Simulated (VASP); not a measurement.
# GaC18 in VASP: relaxation of the atoms with PBE

Aim: the relaxation of the atoms of GaC18 with PBE.

Everything below comes from runs of VASP 6.6.1. Logs are shortened: lines on timing, memory, paths and dates and some standing lists are left out, and cuts for length are marked.

### 1 The cell of the first run

The cell holds a slab with vacuum, 19 atoms: a = 7.398 Å, b = 7.398 Å, c = 12.000 Å, α = 90.00°, β = 90.00°, γ = 120.00°.

### 2 Relaxation of the atoms, PBE, collinear spin

Input file INCAR:

```
  PREC = Accurate
  ENCUT = 520
  EDIFF = 1E-6
  ISMEAR = 0
  SIGMA = 0.05
  LREAL = Auto
  LASPH = T
  NELM = 150
  ALGO = Normal
  ISIF = 2
  LWAVE = F
  LCHARG = F
  ISPIN = 2
  MAGMOM = 0 0 0 0 0 0 0 0 0 0 0 0 0 0 0 0 0 0 1
  LORBIT = 11
  GGA = PE
  IBRION = 2
  NSW = 80
  EDIFFG = -0.03
```

Input file KPOINTS:

```
regular mesh
0
Gamma
  2 2 1
```

Input file POSCAR:

```
GaC18
1.0
    7.3980000000      0.0000000000      0.0000000000
   -3.6990000000      6.4068560000      0.0000000000
    0.0000000000      0.0000000000     12.0000000000
C Ga
18 1
Direct
    0.0000000000      0.0000000000      0.0833333000
    0.2222222000      0.1111111000      0.0833333000
    0.0000000000      0.3333333000      0.0833333000
    0.2222222000      0.4444444000      0.0833333000
    0.0000000000      0.6666667000      0.0833333000
    0.2222222000      0.7777778000      0.0833333000
    0.3333333000      0.0000000000      0.0833333000
    0.5555556000      0.1111111000      0.0833333000
    0.3333333000      0.3333333000      0.0833333000
    0.5555556000      0.4444444000      0.0833333000
    0.3333333000      0.6666667000      0.0833333000
    0.5555556000      0.7777778000      0.0833333000
    0.6666667000      0.0000000000      0.0833333000
    0.8888889000      0.1111111000      0.0833333000
    0.6666667000      0.3333333000      0.0833333000
    0.8888889000      0.4444444000      0.0833333000
    0.6666667000      0.6666667000      0.0833333000
    0.8888889000      0.7777778000      0.0833333000
    0.1611374000      0.8550186000      0.2350000000
```

Potentials or basis: VASP PAW PBE potentials, release 64 (C, Ga_d).

Run with:

```sh
> cat potpaw_PBE.64/C/POTCAR potpaw_PBE.64/Ga_d/POTCAR > POTCAR
> mpirun -np 4 vasp_std > vasp.out
```

OUTCAR:

```text
PREC = Accurate
   ENCUT = 520
   EDIFF = 1E-6
   ISMEAR = 0
   LREAL = Auto
   LASPH = T
   NELM = 150
   ISIF = 2
   ISPIN = 2
   LORBIT = 11
   GGA = PE
   IBRION = 2
   NSW = 80
   EDIFFG = -0.03

 ion  position               nearest neighbor table
   1  0.000  0.000  0.083-   2 1.42  14 1.42  18 1.42
   2  0.222  0.111  0.083-   1 1.42   7 1.42   9 1.42
   3  0.000  0.333  0.083-   4 1.42  16 1.42  14 1.42
   4  0.222  0.444  0.083-   3 1.42   9 1.42  11 1.42
   5  0.000  0.667  0.083-   6 1.42  18 1.42  16 1.42  19 2.24
   6  0.222  0.778  0.083-   5 1.42  11 1.42   7 1.42  19 2.03
   7  0.333  0.000  0.083-   2 1.42   6 1.42   8 1.42  19 2.17
   8  0.556  0.111  0.083-  13 1.42  15 1.42   7 1.42
   9  0.333  0.333  0.083-   4 1.42   2 1.42  10 1.42
  10  0.556  0.444  0.083-  15 1.42   9 1.42  17 1.42
  11  0.333  0.667  0.083-   6 1.42  12 1.42   4 1.42
  12  0.556  0.778  0.083-  17 1.42  13 1.42  11 1.42
  13  0.667  0.000  0.083-  14 1.42   8 1.42  12 1.42
  14  0.889  0.111  0.083-  13 1.42   1 1.42   3 1.42
  15  0.667  0.333  0.083-  16 1.42  10 1.42   8 1.42
  16  0.889  0.444  0.083-  15 1.42   3 1.42   5 1.42
  17  0.667  0.667  0.083-  18 1.42  12 1.42  10 1.42
  18  0.889  0.778  0.083-  17 1.42   5 1.42   1 1.42
  19  0.161  0.855  0.235-   6 2.03   7 2.17   5 2.24

  LATTYP: Found a hexagonal cell.
 ALAT       =     7.3980000000
 C/A-ratio  =     1.6220600162

  Lattice vectors:

 A1 = (   7.3980000000,   0.0000000000,   0.0000000000)
 A2 = (  -3.6990000000,   6.4068560000,   0.0000000000)
 A3 = (   0.0000000000,   0.0000000000,  12.0000000000)

Analysis of symmetry for initial positions (statically):
=====================================================================
 Subroutine PRICEL returns:
 Original cell was already a primitive cell.

 Routine SETGRP: Setting up the symmetry group for a
 hexagonal supercell.

 Subroutine GETGRP returns: Found  1 space group operations
 (whereof  1 operations were pure point group operations)
 out of a pool of 24 trial point group operations.

The static configuration has the point symmetry C_1 .

Analysis of symmetry for dynamics (positions and initial velocities):
=====================================================================
 Subroutine PRICEL returns:
 Original cell was already a primitive cell.

 Routine SETGRP: Setting up the symmetry group for a
 hexagonal supercell.

 Subroutine GETGRP returns: Found  1 space group operations
 (whereof  1 operations were pure point group operations)
 out of a pool of 24 trial point group operations.

The dynamic configuration has the point symmetry C_1 .

Analysis of structural, dynamic, and magnetic symmetry:
=====================================================================
 Subroutine PRICEL returns:
 Original cell was already a primitive cell.

 Routine SETGRP: Setting up the symmetry group for a
 hexagonal supercell.

 Subroutine GETGRP returns: Found  1 space group operations
 (whereof  1 operations were pure point group operations)
 out of a pool of 24 trial point group operations.

The overall configuration has the point symmetry C_1 .

 Subroutine INISYM returns: Found  1 space group operations
 (whereof  1 operations are pure point group operations),
 and found     1 'primitive' translations

----------------------------------------------------------------------------------------

                                     Primitive cell

  volume of cell :     568.7750

  direct lattice vectors                    reciprocal lattice vectors
     7.398000000  0.000000000  0.000000000     0.135171668  0.078041398  0.000000000
    -3.699000000  6.406856000  0.000000000     0.000000000  0.156082796  0.000000000
     0.000000000  0.000000000 12.000000000     0.000000000  0.000000000  0.083333333

  length of vectors
     7.398000000  7.398000054 12.000000000     0.156082797  0.156082796  0.083333333

  position of ions in fractional coordinates (direct lattice)
     0.000000000  0.000000000  0.083333300
     0.222222200  0.111111100  0.083333300
     0.000000000  0.333333300  0.083333300
     0.222222200  0.444444400  0.083333300
     0.000000000  0.666666700  0.083333300
     0.222222200  0.777777800  0.083333300
[... 11 lines left out ...]
     0.888888900  0.777777800  0.083333300
     0.161137400  0.855018600  0.235000000

[... 44 lines left out ...]
 ===========================================

 Found      4 irreducible k-points:

 Following reciprocal coordinates:
            Coordinates               Weight
  0.000000  0.000000  0.000000      1.000000
  0.500000  0.000000  0.000000      1.000000
  0.000000  0.500000  0.000000      1.000000
  0.500000  0.500000  0.000000      1.000000
   k-points           NKPTS =      4   k-points in BZ     NKDIM =      4   number of bands    NBANDS=     56
   number of dos      NEDOS =    301   number of ions     NIONS =     19
   total plane-waves  NPLWV = 282240
   dimension x,y,z NGX =    56 NGY =   56 NGZ =   90
   dimension x,y,z NGXF=   112 NGYF=  112 NGZF=  180
   ions per type =              18   1
   NGX,Y,Z   is equivalent  to a cutoff of  12.58, 12.58, 12.47 a.u.
   NGXF,Y,Z  is equivalent  to a cutoff of  25.17, 25.17, 24.94 a.u.
 SYSTEM =  unknown system
   PREC   = accura    normal or accurate (medium, high low for compatibility)
   ISTART =      0    job   : 0-new  1-cont  2-samecut
   ICHARG =      2    charge: 1-file 2-atom 10-const
   ISPIN  =      2    spin polarized calculation?
   LNONCOLLINEAR =      F non collinear calculations
   LSORBIT =      F    spin-orbit coupling
   LASPH  =      T    aspherical Exc in radial PAW
   ENCUT  =  520.0 eV  38.22 Ry    6.18 a.u.  13.76 13.76 22.31*2*pi/ulx,y,z
   NELM   =    150;   NELMIN=  2; NELMDL= -5     # of ELM steps
   EDIFF  = 0.1E-05   stopping-criterion for ELM
   LREAL  =      T    real-space projection
   EDIFFG = -.3E-01   stopping-criterion for IOM
   NSW    =     80    number of steps for IOM
   IBRION =      2    ionic relax: 0-MD 1-quasi-New 2-CG
   NFREE  =      1    steps in history (QN), initial steepest desc. (CG)
   ISIF   =      2    stress and relaxation
   ISYM   =      2    0-nonsym 1-usesym 2-fastsym
   POTIM  = 0.5000    time-step for ionic-motion
   TEBEG  =    0.0;   TEEND  =   0.0 temperature during run
   PSTRESS=    0.0 pullay stress
   NELECT =      85.0000    total number of electrons
   NUPDOWN=      -1.0000    fix difference up-down
   EMIN   =  10.00;   EMAX   =-10.00  energy-range for DOS
   EFERMI =   0.00;   METHOD = LEGACY
   ISMEAR =     0;   SIGMA  =   0.05  broadening in eV -4-tet -1-fermi 0-gaus
   EFERMI_NEDOS =   21; number of points for ismear=-14 and -15
   IALGO  =     38    algorithm
   IMIX   =      4    mixing-type and parameters
     AMIX     =   0.40;   BMIX     =  1.00
     AMIX_MAG =   1.60;   BMIX_MAG =  1.00
  volume/ion in A,a.u.               =      29.94       202.01
  Fermi-wavevector in a.u.,A,eV,Ry     =   0.868762  1.641723 10.268969  0.754748
  Thomas-Fermi vector in A             =   1.987487
   LORBIT       =     11    0 simple, 1 ext, 2 COOP (PROOUT), +10 PAW based schemes
   GGA     = PE    functional components
   LHFCALC =     F    Hartree Fock is set to
   AEXX    =    0.0000 exact exchange contribution
   IVDW    =     0    specifies the selected vdW correction
   LEPSILON=     F    determine dielectric tensor
   LRPA    =     F    only Hartree local field effects (RPA)
 conjugate gradient relaxation of ions
 spin polarized calculation
 Gauss-broadening in eV      SIGMA  =   0.05
  energy-cutoff  :      520.00
  volume of cell :      568.78
 maximum number of plane-waves:     15363
 NGX is ok and might be reduce to    56

--------------------------------------- Ionic step        1  -------------------------------------------

 number of electron      85.0000002 magnetization      -0.0000108

 number of electron      85.0000002 magnetization       0.0000035

 Free energy of the ion-electron system (eV)
  ---------------------------------------------------
  ext. energy  EPLUGINS =         0.00000000
  ---------------------------------------------------
  free energy    TOTEN  =      -166.53744881 eV

  energy without entropy =     -166.53744881  energy(sigma->0) =     -166.53744881

------------------------ aborting loop because EDIFF is reached ----------------------------------------

  FORCE on cell =-STRESS in cart. coord.  units (eV):
  Direction    XX          YY          ZZ          XY          YZ          ZX
  --------------------------------------------------------------------------------------
  -------------------------------------------------------------------------------------
  Total        5.5795515      5.6698314      8.2711642      0.0192542      0.6749357     -1.5115931
  in kB       15.7169885     15.9712973     23.2989683      0.0542369      1.9012203     -4.2579930
  external PRESSURE =      18.3290847 kB  Pullay stress =       0.0000000 kB
[... 144 lines left out ...]
  FREE ENERGIE OF THE ION-ELECTRON SYSTEM (eV)
  ---------------------------------------------------
  free  energy   TOTEN  =      -167.0926697442 eV

  energy  without entropy=     -167.0926697442  energy(sigma->0) =     -167.09266974

[... ionic steps 4 to 44 ...]

--------------------------------------- Ionic step       45  -------------------------------------------

 number of electron      84.9999998 magnetization       0.0000000

------------------------ aborting loop because EDIFF is reached ----------------------------------------
[... 103 lines left out ...]
 number of electron      84.9999998 magnetization      -0.0000000

 number of electron      84.9999998 magnetization       0.0000000

 Free energy of the ion-electron system (eV)
  ---------------------------------------------------
  ext. energy  EPLUGINS =         0.00000000
  ---------------------------------------------------
  free energy    TOTEN  =      -167.37518080 eV

  energy without entropy =     -167.37518080  energy(sigma->0) =     -167.37518080

 E-fermi :  -0.8343     XC(G=0):  -4.1262

 val. band max:       -1.1079769539   @ k =   0.0000   0.0000   0.0000
 cond. band min:       0.3708120944   @ k =   0.0000   0.5000   0.0000
 fundamental gap:      1.4787890483
 Fermi energy:        -0.8343001847

 spin component 1

 k-point     1 :       0.0000    0.0000    0.0000
  band No.  band energies     occupation
      1     -20.5995      1.00000
      2     -18.2201      1.00000
      3     -18.0756      1.00000
      4     -18.0751      1.00000
      5     -17.8669      1.00000
      6     -17.8664      1.00000
[... 217 lines left out ...]
     53       3.8497      0.00000
     54       3.8912      0.00000
 Fermi energy:        -0.8343001847

 spin component 2

 k-point     1 :       0.0000    0.0000    0.0000
  band No.  band energies     occupation
      1     -20.5995      1.00000
      2     -18.2201      1.00000
      3     -18.0756      1.00000
      4     -18.0751      1.00000
      5     -17.8669      1.00000
      6     -17.8664      1.00000
[... 217 lines left out ...]
     53       3.8497      0.00000
     54       3.8912      0.00000
 [bands above 54 left out]

------------------------ aborting loop because EDIFF is reached ----------------------------------------

  FORCE on cell =-STRESS in cart. coord.  units (eV):
  Direction    XX          YY          ZZ          XY          YZ          ZX
  --------------------------------------------------------------------------------------
  -------------------------------------------------------------------------------------
  Total        5.2529223      5.2661085     -0.0931182     -0.0109556      0.0029026     -0.0057042
  in kB       14.7969098     14.8340539     -0.2623037     -0.0308608      0.0081763     -0.0160682
  external PRESSURE =       9.7895533 kB  Pullay stress =       0.0000000 kB
[... 34 lines left out ...]
  FREE ENERGIE OF THE ION-ELECTRON SYSTEM (eV)
  ---------------------------------------------------
  free  energy   TOTEN  =      -167.3751808041 eV

  energy  without entropy=     -167.3751808041  energy(sigma->0) =     -167.37518080

 reached required accuracy - stopping structural energy minimisation

 total charge

# of ion       s       p       d       tot
------------------------------------------
    1        0.861   1.786   0.000   2.647
    2        0.861   1.786   0.000   2.647
    3        0.862   1.795   0.000   2.656
    4        0.862   1.795   0.000   2.656
    5        0.861   1.786   0.000   2.647
    6        0.861   1.786   0.000   2.647
[... 11 lines left out ...]
   18        0.861   1.786   0.000   2.647
   19        1.220   0.245   9.946  11.411
--------------------------------------------------
tot         16.718  32.536   9.946  59.201

 magnetization (x)

# of ion       s       p       d       tot
------------------------------------------
    1       -0.000   0.000   0.000   0.000
    2       -0.000   0.000   0.000   0.000
    3        0.000  -0.000   0.000  -0.000
    4       -0.000  -0.000   0.000  -0.000
    5        0.000  -0.000   0.000  -0.000
    6       -0.000  -0.000   0.000  -0.000
[... 11 lines left out ...]
   18       -0.000   0.000   0.000   0.000
   19        0.000  -0.000   0.000   0.000
--------------------------------------------------
tot          0.000  -0.000   0.000  -0.000
```

Run time: 46 min. Hardware: 4 MPI ranks of Intel Xeon 6975P-C (Granite Rapids), shared host; peak memory 0.35 GiB.

Results:

| Quantity | Value |
| --- | --- |
| Free energy | -167.3752 eV |
| Energy gained by relaxing | 44.1 meV/atom |
| Ionic steps | 47 |
| Largest force after relaxing | 0.023 eV/Å |
| Net moment | 0.00 μB per cell |
| Valence electrons inside the program's atomic spheres | C 2.65, 2.66 (each value once); Ga 11.41 |

Forces on the atoms (eV/Å):
```
C   -0.006  0.006  0.001
C    0.013  0.001  0.008
C    0.007 -0.002  0.003
C   -0.004  0.005 -0.001
C    0.012  0.001 -0.010
C   -0.009 -0.006 -0.020
C   -0.010  0.004 -0.017
C    0.002 -0.001  0.004
C    0.000  0.006  0.003
C    0.006 -0.003 -0.001
C    0.002 -0.002 -0.002
C   -0.001  0.001 -0.002
C    0.006 -0.005  0.004
C   -0.007  0.003 -0.004
C   -0.002 -0.004  0.007
C    0.004 -0.001  0.006
C   -0.005  0.000  0.001
C   -0.005 -0.004  0.005
Ga  -0.002  0.001  0.014
```

Step by step:
| step | energy change (eV) | largest force (eV/Å) | pressure (GPa) |
| --- | --- | --- | --- |
| 1 | 0.0000 | 4.6847 | 1.83 |
| 3 | -0.5552 | 2.3647 | 1.30 |
| 5 | -0.6965 | 1.0167 | 1.12 |
| 7 | -0.7480 | 0.4717 | 1.03 |
| 9 | -0.7600 | 0.3160 | 1.00 |
| 11 | -0.7699 | 0.2377 | 0.99 |
| 13 | -0.7776 | 0.2118 | 0.97 |
| 15 | -0.7835 | 0.2053 | 0.96 |
| 17 | -0.7924 | 0.1972 | 0.95 |
| 19 | -0.7995 | 0.3410 | 0.95 |
| 21 | -0.8066 | 0.1922 | 0.94 |
| 23 | -0.8086 | 0.1827 | 0.94 |
| 25 | -0.8106 | 0.1630 | 0.94 |
| 27 | -0.8124 | 0.1486 | 0.94 |
| 29 | -0.8170 | 0.1905 | 0.95 |
| 31 | -0.8175 | 0.2569 | 0.95 |
| 33 | -0.8203 | 0.1729 | 0.96 |
| 35 | -0.8241 | 0.3016 | 0.98 |
| 37 | -0.8277 | 0.1939 | 0.98 |
| 39 | -0.8338 | 0.1200 | 0.99 |
| 41 | -0.8357 | 0.1081 | 0.99 |
| 43 | -0.8370 | 0.0698 | 0.99 |
| 45 | -0.8376 | 0.0507 | 0.98 |
| 47 | -0.8377 | 0.0226 | 0.98 |

Final structure:
```cif
data_structure
_symmetry_space_group_name_H-M 'P 1'
_symmetry_Int_Tables_number 1
_cell_length_a 7.3980
_cell_length_b 7.3980
_cell_length_c 12.0000
_cell_angle_alpha 90.000
_cell_angle_beta 90.000
_cell_angle_gamma 120.000
_cell_volume 568.78
loop_
_atom_site_label
_atom_site_type_symbol
_atom_site_fract_x
_atom_site_fract_y
_atom_site_fract_z
_atom_site_occupancy
C1 C 0.00198 0.99887 0.08208 1
C2 C 0.22549 0.11062 0.08205 1
C3 C 0.00260 0.33155 0.08149 1
C4 C 0.22483 0.44263 0.08147 1
C5 C 0.00198 0.66357 0.08228 1
C6 C 0.22557 0.77534 0.08245 1
C7 C 0.33732 0.99887 0.08232 1
C8 C 0.55920 0.10987 0.08171 1
C9 C 0.33643 0.33253 0.08155 1
C10 C 0.55816 0.44269 0.08136 1
C11 C 0.33650 0.66436 0.08185 1
C12 C 0.55822 0.77602 0.08152 1
C13 C 0.66929 0.99825 0.08151 1
C14 C 0.89102 0.10982 0.08169 1
C15 C 0.66928 0.33160 0.08138 1
C16 C 0.89099 0.44168 0.08169 1
C17 C 0.66831 0.66440 0.08156 1
C18 C 0.89023 0.77535 0.08203 1
Ga1 Ga 0.11374 0.88698 0.26302 1
```

Levels at points of the mesh, in eV from the Fermi level:
Spin up:
| k point | band 39 | band 40 | band 41 | band 42 | band 43 | band 44 | band 45 | band 46 |
| --- | --- | --- | --- | --- | --- | --- | --- | --- |
| (0.00, 0.00, 0.00) | -3.19 | -3.19 | -0.47 | -0.47 | -0.27 | -0.27 | 1.91 | 1.92 |
| (0.50, 0.00, 0.00) | -3.11 | -2.87 | -2.75 | -2.57 | 1.21 | 1.44 | 1.51 | 1.82 |
| (0.00, 0.50, 0.00) | -3.11 | -2.87 | -2.75 | -2.57 | 1.21 | 1.44 | 1.51 | 1.82 |
| (0.50, 0.50, 0.00) | -3.11 | -2.87 | -2.75 | -2.57 | 1.21 | 1.44 | 1.51 | 1.82 |
Spin down:
```csv
k point,band 40,band 41,band 42,band 43,band 44,band 45
"(0.00, 0.00, 0.00)",-3.19,-0.47,-0.47,-0.27,-0.27,1.91
"(0.50, 0.00, 0.00)",-2.87,-2.75,-2.57,1.21,1.44,1.51
"(0.00, 0.50, 0.00)",-2.87,-2.75,-2.57,1.21,1.44,1.51
"(0.50, 0.50, 0.00)",-2.87,-2.75,-2.57,1.21,1.44,1.51
```

Caveat: the k points lie up to 0.49 Å⁻¹ apart; there is no dipole correction, which matters where the two faces differ.
